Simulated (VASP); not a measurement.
# Ni (Fm-3m) in VASP: a series of runs

Runs on Ni. Level: LDA. Tasks: single point.

Everything below comes from runs of VASP 6.6.1. Logs are shortened: lines on timing, memory, paths and dates and some standing lists are left out, and cuts for length are marked.

### 1 The cell of the first run

Symmetry: Fm-3m, No. 225, cubic system. The conventional cell has a = 3.556 Å, b = 3.556 Å, c = 3.556 Å, α = 90.00°, β = 90.00°, γ = 90.00°. Ni (site symmetry m-3m) has 12 Ni at 2.51 Å within 3.3 Å.

### 2 Single point, LDA, collinear spin (11.24 Å³/atom)

Contents of INCAR:

```
PREC = Accurate
ENCUT = 520
EDIFF = 1E-6
ISMEAR = 0
SIGMA = 0.15
LREAL = False
LASPH = True
NELM = 150
ALGO = Normal
ISIF = 2
LWAVE = False
LCHARG = False
ISPIN = 2
MAGMOM = 0.125
LORBIT = 11
NUPDOWN = 0.125
LMAXMIX = 4
NBANDS = 15
```

Contents of KPOINTS:

```
regular mesh
0
Gamma
  24 24 24
```

Contents of POSCAR:

```
Ni
1.0
    0.0000000000      1.7780249946      1.7780249946
    1.7780249946      0.0000000000      1.7780249946
    1.7780249946      1.7780249946      0.0000000000
Ni
1
Direct
    0.0000000000      0.0000000000      0.0000000000
```

Potentials or basis: VASP PAW LDA potentials, release 64 (Ni).

Command:

```console
cat potpaw_LDA.64/Ni/POTCAR > POTCAR
mpirun -np 1 vasp_std > vasp.out
```

OUTCAR:

```text
PREC = Accurate
   ENCUT = 520
   EDIFF = 1E-6
   ISMEAR = 0
   LREAL = False
   LASPH = True
   NELM = 150
   ISIF = 2
   ISPIN = 2
   LORBIT = 11
   NUPDOWN = 0.125

 ion  position               nearest neighbor table
   1  0.000  0.000  0.000-

  LATTYP: Found a face centered cubic cell.
 ALAT       =     3.5560499892

  Lattice vectors:

 A1 = (   0.0000000000,   1.7780249946,   1.7780249946)
 A2 = (   1.7780249946,   0.0000000000,   1.7780249946)
 A3 = (   1.7780249946,   1.7780249946,   0.0000000000)

Analysis of symmetry for initial positions (statically):
=====================================================================
 Subroutine PRICEL returns:
 Original cell was already a primitive cell.

 Routine SETGRP: Setting up the symmetry group for a
 face centered cubic supercell.

 Subroutine GETGRP returns: Found 48 space group operations
 (whereof 48 operations were pure point group operations)
 out of a pool of 48 trial point group operations.

The static configuration has the point symmetry O_h .

Analysis of symmetry for dynamics (positions and initial velocities):
=====================================================================
 Subroutine PRICEL returns:
 Original cell was already a primitive cell.

 Routine SETGRP: Setting up the symmetry group for a
 face centered cubic supercell.

 Subroutine GETGRP returns: Found 48 space group operations
 (whereof 48 operations were pure point group operations)
 out of a pool of 48 trial point group operations.

The dynamic configuration has the point symmetry O_h .

Analysis of structural, dynamic, and magnetic symmetry:
=====================================================================
 Subroutine PRICEL returns:
 Original cell was already a primitive cell.

 Routine SETGRP: Setting up the symmetry group for a
 face centered cubic supercell.

 Subroutine GETGRP returns: Found 48 space group operations
 (whereof 48 operations were pure point group operations)
 out of a pool of 48 trial point group operations.

The overall configuration has the point symmetry O_h .

 Subroutine INISYM returns: Found 48 space group operations
 (whereof 48 operations are pure point group operations),
 and found     1 'primitive' translations

----------------------------------------------------------------------------------------

                                     Primitive cell

  volume of cell :      11.2420

  direct lattice vectors                    reciprocal lattice vectors
     0.000000000  1.778024995  1.778024995    -0.281210895  0.281210895  0.281210895
     1.778024995  0.000000000  1.778024995     0.281210895 -0.281210895  0.281210895
     1.778024995  1.778024995  0.000000000     0.281210895  0.281210895 -0.281210895

  length of vectors
     2.514507062  2.514507062  2.514507062     0.487071558  0.487071558  0.487071558

  position of ions in fractional coordinates (direct lattice)
     0.000000000  0.000000000  0.000000000

  ion indices of the primitive-cell ions
   primitive index   ion index
                 1           1

----------------------------------------------------------------------------------------

 KPOINTS: regular mesh

Automatic generation of k-mesh.
 Grid dimensions read from file:
 generate k-points for:   24   24   24

 Generating k-lattice:

  Cartesian coordinates                     Fractional coordinates (reciprocal lattice)
    -0.011717121  0.011717121  0.011717121     0.041666667  0.000000000  0.000000000
     0.011717121 -0.011717121  0.011717121     0.000000000  0.041666667  0.000000000
     0.011717121  0.011717121 -0.011717121     0.000000000  0.000000000  0.041666667

  Length of vectors
     0.020294648  0.020294648  0.020294648

  Shift w.r.t. Gamma in fractional coordinates (k-lattice)
     0.000000000  0.000000000  0.000000000

 Subroutine IBZKPT returns following result:
 ===========================================

 Found    413 irreducible k-points:

 Following reciprocal coordinates:
            Coordinates               Weight
  0.000000  0.000000  0.000000      1.000000
  0.041667  0.000000  0.000000      8.000000
  0.083333  0.000000  0.000000      8.000000
  0.125000  0.000000  0.000000      8.000000
  0.166667  0.000000  0.000000      8.000000
  0.208333  0.000000  0.000000      8.000000
[... 16 lines left out ...]
  0.416667  0.041667  0.000000     24.000000
  0.458333  0.041667  0.000000     24.000000
 [... further k-points ...]
   k-points           NKPTS =    413   k-points in BZ     NKDIM =    413   number of bands    NBANDS=     15
   number of dos      NEDOS =    301   number of ions     NIONS =      1
   total plane-waves  NPLWV =   8000
   dimension x,y,z NGX =    20 NGY =   20 NGZ =   20
   dimension x,y,z NGXF=    40 NGYF=   40 NGZF=   40
   ions per type =               1
   NGX,Y,Z   is equivalent  to a cutoff of  13.22, 13.22, 13.22 a.u.
   NGXF,Y,Z  is equivalent  to a cutoff of  26.45, 26.45, 26.45 a.u.
 SYSTEM =  unknown system
   PREC   = accura    normal or accurate (medium, high low for compatibility)
   ISTART =      0    job   : 0-new  1-cont  2-samecut
   ICHARG =      2    charge: 1-file 2-atom 10-const
   ISPIN  =      2    spin polarized calculation?
   LNONCOLLINEAR =      F non collinear calculations
   LSORBIT =      F    spin-orbit coupling
   LASPH  =      T    aspherical Exc in radial PAW
   ENCUT  =  520.0 eV  38.22 Ry    6.18 a.u.   4.68  4.68  4.68*2*pi/ulx,y,z
   NELM   =    150;   NELMIN=  2; NELMDL= -5     # of ELM steps
   EDIFF  = 0.1E-05   stopping-criterion for ELM
   LREAL  =      F    real-space projection
   EDIFFG = 0.1E-04   stopping-criterion for IOM
   NSW    =      0    number of steps for IOM
   IBRION =     -1    ionic relax: 0-MD 1-quasi-New 2-CG
   NFREE  =      0    steps in history (QN), initial steepest desc. (CG)
   ISIF   =      2    stress and relaxation
   ISYM   =      2    0-nonsym 1-usesym 2-fastsym
   POTIM  = 0.5000    time-step for ionic-motion
   TEBEG  =    0.0;   TEEND  =   0.0 temperature during run
   PSTRESS=    0.0 pullay stress
   NELECT =      10.0000    total number of electrons
   NUPDOWN=       0.1250    fix difference up-down
   EMIN   =  10.00;   EMAX   =-10.00  energy-range for DOS
   EFERMI =   0.00;   METHOD = LEGACY
   ISMEAR =     0;   SIGMA  =   0.15  broadening in eV -4-tet -1-fermi 0-gaus
   EFERMI_NEDOS =   21; number of points for ismear=-14 and -15
   IALGO  =     38    algorithm
   IMIX   =      4    mixing-type and parameters
     AMIX     =   0.40;   BMIX     =  1.00
     AMIX_MAG =   1.60;   BMIX_MAG =  1.00
  volume/ion in A,a.u.               =      11.24        75.86
  Fermi-wavevector in a.u.,A,eV,Ry     =   1.574443  2.975266 33.727089  2.478871
  Thomas-Fermi vector in A             =   2.675577
   LORBIT       =     11    0 simple, 1 ext, 2 COOP (PROOUT), +10 PAW based schemes
   GGA     = CA    functional components
   LHFCALC =     F    Hartree Fock is set to
   AEXX    =    0.0000 exact exchange contribution
   IVDW    =     0    specifies the selected vdW correction
   LEPSILON=     F    determine dielectric tensor
   LRPA    =     F    only Hartree local field effects (RPA)
 spin polarized calculation
 Gauss-broadening in eV      SIGMA  =   0.15
  energy-cutoff  :      520.00
  volume of cell :       11.24
 maximum number of plane-waves:       315
   NGX =  9   NGY =  9   NGZ =  9

 number of electron      10.0000006 magnetization       0.1250000

 Free energy of the ion-electron system (eV)
  ---------------------------------------------------
  ext. energy  EPLUGINS =         0.00000000
  ---------------------------------------------------
  free energy    TOTEN  =        -6.46460345 eV

  energy without entropy =       -6.42446123  energy(sigma->0) =       -6.44453234

 E-fermi :   8.4476     XC(G=0): -13.4180

 val. band max:        8.4466024589   @ k =   0.4583   0.4583   0.0000
 cond. band min:       8.3794180326   @ k =  -0.3750   0.4167   0.1667
 fundamental gap:     -0.0671844263
 Fermi energy:         8.3791644513

 spin component 1

 k-point     1 :       0.0000    0.0000    0.0000
  band No.  band energies     occupation
      1      -0.1748      1.00000
      2       6.5604      1.00000
      3       6.5604      1.00000
      4       6.5604      1.00000
      5       7.6431      1.00000
      6       7.6431      1.00000
      7      32.0681      0.00000
      8      35.5885      0.00000
      9      35.5885      0.00000
     10      35.5885      0.00000
     11      38.5016      0.00000
     12      38.5016      0.00000
     13      38.5016      0.00000
     14      41.6821      0.00000
     15      47.3797      0.00000
[... 397 lines left out ...]
 k-point    24 :       0.4583    0.0417    0.0000
  band No.  band energies     occupation
      1       4.0938      1.00000
      2       6.5266      1.00000
      3       6.5857      1.00000
      4       7.5860      1.00000
      5       8.3131      0.73347
      6       8.6453      0.00605
      7      14.9645      0.00000
      8      30.3891      0.00000
      9      31.7660      0.00000
     10      32.4260      0.00000
     11      36.2587      0.00000
     12      36.7035      0.00000
     13      41.8861      0.00000
     14      51.3033      0.00000
     15      53.6416      0.00000

 [... further k-points ...]

 spin component 2

 k-point     1 :       0.0000    0.0000    0.0000
  band No.  band energies     occupation
      1      -0.1702      1.00000
      2       6.6908      1.00000
      3       6.6908      1.00000
      4       6.6908      1.00000
      5       7.7609      1.00000
      6       7.7609      1.00000
      7      32.0594      0.00000
      8      35.5954      0.00000
      9      35.5954      0.00000
     10      35.5954      0.00000
     11      38.5321      0.00000
     12      38.5321      0.00000
     13      38.5321      0.00000
     14      41.6722      0.00000
     15      47.4110      0.00000
[... 397 lines left out ...]
 k-point    24 :       0.4583    0.0417    0.0000
  band No.  band energies     occupation
      1       4.1672      1.00000
      2       6.6416      1.00000
      3       6.7025      1.00000
      4       7.6453      1.00000
      5       8.4497      0.49211
      6       8.7406      0.00287
      7      15.0320      0.00000
      8      30.3828      0.00000
      9      31.7878      0.00000
     10      32.4475      0.00000
     11      36.2777      0.00000
     12      36.7242      0.00000
     13      41.9172      0.00000
     14      51.3316      0.00000
     15      53.6607      0.00000

 [... further k-points ...]

------------------------ aborting loop because EDIFF is reached ----------------------------------------

  FORCE on cell =-STRESS in cart. coord.  units (eV):
  Direction    XX          YY          ZZ          XY          YZ          ZX
  --------------------------------------------------------------------------------------
  -------------------------------------------------------------------------------------
  Total       -1.5767566     -1.5767566     -1.5767566      0.0000000      0.0000000      0.0000000
  in kB     -224.7147874   -224.7147874   -224.7147874      0.0000000      0.0000000      0.0000000
  external PRESSURE =    -224.7147874 kB  Pullay stress =       0.0000000 kB

 VOLUME and BASIS-vectors are now :
 -----------------------------------------------------------------------------
  energy-cutoff  :      520.00
  volume of cell :       11.24
      direct lattice vectors                 reciprocal lattice vectors
     0.000000000  1.778024995  1.778024995    -0.281210895  0.281210895  0.281210895
     1.778024995  0.000000000  1.778024995     0.281210895 -0.281210895  0.281210895
     1.778024995  1.778024995  0.000000000     0.281210895  0.281210895 -0.281210895

 POSITION                                       TOTAL-FORCE (eV/Angst)
 -----------------------------------------------------------------------------------
      0.00000      0.00000      0.00000        -0.000000     -0.000000     -0.000000
 -----------------------------------------------------------------------------------
    total drift:                                0.000000      0.000000      0.000000

  FREE ENERGIE OF THE ION-ELECTRON SYSTEM (eV)
  ---------------------------------------------------
  free  energy   TOTEN  =        -6.4646034526 eV

  energy  without entropy=       -6.4244612305  energy(sigma->0) =       -6.44453234

 total charge

# of ion       s       p       d       tot
------------------------------------------
    1        0.483   0.464   8.320   9.267

 magnetization (x)

# of ion       s       p       d       tot
------------------------------------------
    1       -0.002  -0.005   0.134   0.127
```

Wall time 58 s (1 thread of Intel Xeon 6975P-C (Granite Rapids), shared host); peak memory 0.2 GiB.

Results:

```
Free energy                                           : -6.4646 eV
Pressure                                              : -22.5 GPa
Net moment                                            : 0.12 μB per cell
Site moments                                          : Ni +0.13 μB
Valence electrons inside the program's atomic spheres : Ni 9.27
```

Caveat: the cell stands under tension; the total moment is fixed, so each spin has its own Fermi level.

### 3 Single point, LDA (8.23 Å³/atom)

This run uses another cell than the first one, of 8.23 Å³/atom.

Contents of INCAR:

```
SYSTEM = Ni
ALGO = Fast
EDIFF = 1E-6
ENCUT = 520
GGA = CA
ISIF = 2
ISMEAR = 0
LASPH = .True.
LCHARG = .False.
LREAL = .False.
LWAVE = .False.
NBANDS = 11
NELM = 60
PREC = Accurate
SIGMA = 0.15
```

Contents of KPOINTS:

```
k-points
0
Gamma
  24 24 24
  0 0 0
```

Contents of POSCAR:

```
Ni
1.0
    0.0000000000      1.6025350438      1.6025350438
    1.6025350438      0.0000000000      1.6025350438
    1.6025350438      1.6025350438      0.0000000000
Ni
1
Direct
    0.0000000000      0.0000000000      0.0000000000
```

Potentials or basis: VASP PAW LDA potentials, release 64 (Ni).

Command:

```console
cat potpaw_LDA.64/Ni/POTCAR > POTCAR
mpirun -np 1 vasp_std > vasp.out
```

Wall time 68 s (1 thread of Intel Xeon Platinum 8259CL at 2.50GHz (Skylake/Cascade Lake), shared host); peak memory 0.14 GiB.

It converged, with:

- Free energy: -6.2002 eV
- Pressure: 78.7 GPa
- Band gap on the k mesh: zero (bands 5 and 6 overlap by 1.47 eV)

Levels at points of the mesh, in eV from the Fermi level:
| k point | band 3 | band 4 | band 5 | band 6 | band 7 | band 8 |
| --- | --- | --- | --- | --- | --- | --- |
| (0.00, 0.00, 0.00) | -2.84 | -2.84 | -1.13 | -1.13 | 26.11 | 32.20 |
| (0.50, 0.00, 0.00) | -2.91 | -0.66 | -0.01 | -0.01 | 8.35 | 24.49 |
| (0.50, 0.50, 0.00) | -0.01 | 0.27 | 0.27 | 2.83 | 12.33 | 17.71 |

Caveat: the cell stands under pressure; the run has no spin polarisation. Spin polarisation is off, so any magnetic state and its effect on volume and gap are missing.

### 4 Single point, LDA (8.83 Å³/atom)

This run uses another cell than the first one, of 8.83 Å³/atom.

Contents of INCAR:

```
ALGO = Fast ; EDIFF = 1E-6
ENCUT = 520 ; GGA = CA
ISIF = 2 ; ISMEAR = 0
LASPH = True ; LCHARG = False
LREAL = False ; LWAVE = False
NBANDS = 11 ; NELM = 100
PREC = Accurate ; SIGMA = 0.15
```

Contents of KPOINTS:

```
k-points
0
Gamma
  24 24 24
```

Contents of POSCAR:

```
Ni
1.0
    0.0000000000      1.6406882893      1.6406882893
    1.6406882893      0.0000000000      1.6406882893
    1.6406882893      1.6406882893      0.0000000000
Ni
1
Direct
    0.0000000000      0.0000000000      0.0000000000
```

Command:

```console
cat potpaw_LDA.64/Ni/POTCAR > POTCAR
mpirun -np 1 vasp_std > vasp.out
```

Wall time 66 s (1 thread of Intel Xeon Platinum 8259CL at 2.50GHz (Skylake/Cascade Lake), shared host); peak memory 0.15 GiB.

It converged, with:

| Item | Value |
| --- | --- |
| Free energy | -6.4246 eV |
| Pressure | 42.1 GPa |
| Band gap on the k mesh | zero (bands 5 and 6 overlap by 1.32 eV) |

Levels at points of the mesh, in eV from the Fermi level:
```tsv
k point	band 1	band 2	band 3	band 4	band 5	band 6	band 7	band 8	band 9	band 10
(0.00, 0.00, 0.00)	-10.39	-2.56	-2.56	-2.56	-1.01	-1.01	25.58	31.07	31.07	31.07
(0.50, 0.00, 0.00)	-5.79	-2.62	-2.62	-0.51	-0.01	-0.01	7.70	24.00	28.55	28.55
(0.50, 0.50, 0.00)	-5.78	-5.05	-0.01	0.24	0.24	2.76	11.58	16.98	16.98	22.91
```

Caveat: the cell stands under pressure; the run has no spin polarisation.

### 5 Single point, LDA (9.44 Å³/atom)

This run uses another cell than the first one, of 9.44 Å³/atom.

Contents of INCAR:

```
ALGO = Normal
EDIFF = 1E-6
ENCUT = 520
ISIF = 2
ISMEAR = 0
LASPH = T
LCHARG = F
LREAL = F
LWAVE = F
NBANDS = 11
NELM = 80
PREC = Accurate
SIGMA = 0.15
```

KPOINTS is that of step 4.

Contents of POSCAR:

```
Ni
1.0
    0.0000000000      1.6772043451      1.6772043451
    1.6772043451      0.0000000000      1.6772043451
    1.6772043451      1.6772043451      0.0000000000
Ni
1
Direct
    0.0000000000      0.0000000000      0.0000000000
```

Command:

```console
cat potpaw_LDA.64/Ni/POTCAR > POTCAR
mpirun -np 1 vasp_std > vasp.out
```

Wall time 48 s (1 thread of Intel Xeon Platinum 8259CL at 2.50GHz (Skylake/Cascade Lake), shared host); peak memory 0.15 GiB.

Results (log left out):

```yaml
Free_energy: -6.5332 eV
Pressure: 16.8 GPa
Band_gap_on_the_k_mesh: zero (bands 5 and 6 overlap by 1.19 eV)
```

Levels at points of the mesh, in eV from the Fermi level:
| k point | band 2 | band 3 | band 4 | band 5 | band 6 | band 7 | band 8 | band 9 |
| --- | --- | --- | --- | --- | --- | --- | --- | --- |
| (0.00, 0.00, 0.00) | -2.32 | -2.32 | -2.32 | -0.92 | -0.92 | 25.07 | 30.01 | 30.01 |
| (0.50, 0.00, 0.00) | -2.37 | -2.37 | -0.38 | -0.01 | -0.01 | 7.14 | 23.52 | 27.31 |
| (0.50, 0.50, 0.00) | -4.58 | -0.01 | 0.21 | 0.21 | 2.71 | 10.91 | 16.31 | 16.31 |

Caveat: the cell stands under pressure; the run has no spin polarisation. Spin polarisation is off, so any magnetic state and its effect on volume and gap are missing.

### 6 Overview

```csv
spin,fixed moment (μB),cell,gap on the mesh (eV),pressure (GPa)
collinear,0.125,"a = 2.515 Å, angles 60.0°, 1 atom",-,-22.5
off,-,"a = 2.266 Å, angles 60.0°, 1 atom",none,78.7
off,-,"a = 2.320 Å, angles 60.0°, 1 atom",none,42.1
off,-,"a = 2.372 Å, angles 60.0°, 1 atom",none,16.8
```

Alike in all rows: task single point; level LDA; potentials or basis VASP PAW LDA potentials, release 64 (Ni); k mesh 24 × 24 × 24; cutoff (eV) 520; smearing gaussian 0.15 eV.

Caveats: the cell stands under pressure (at least some runs); the cell stands under tension (at least some runs); the total moment is fixed, so each spin has its own Fermi level (at least some runs).

Absolute energies hang on the potentials; compare differences alone.
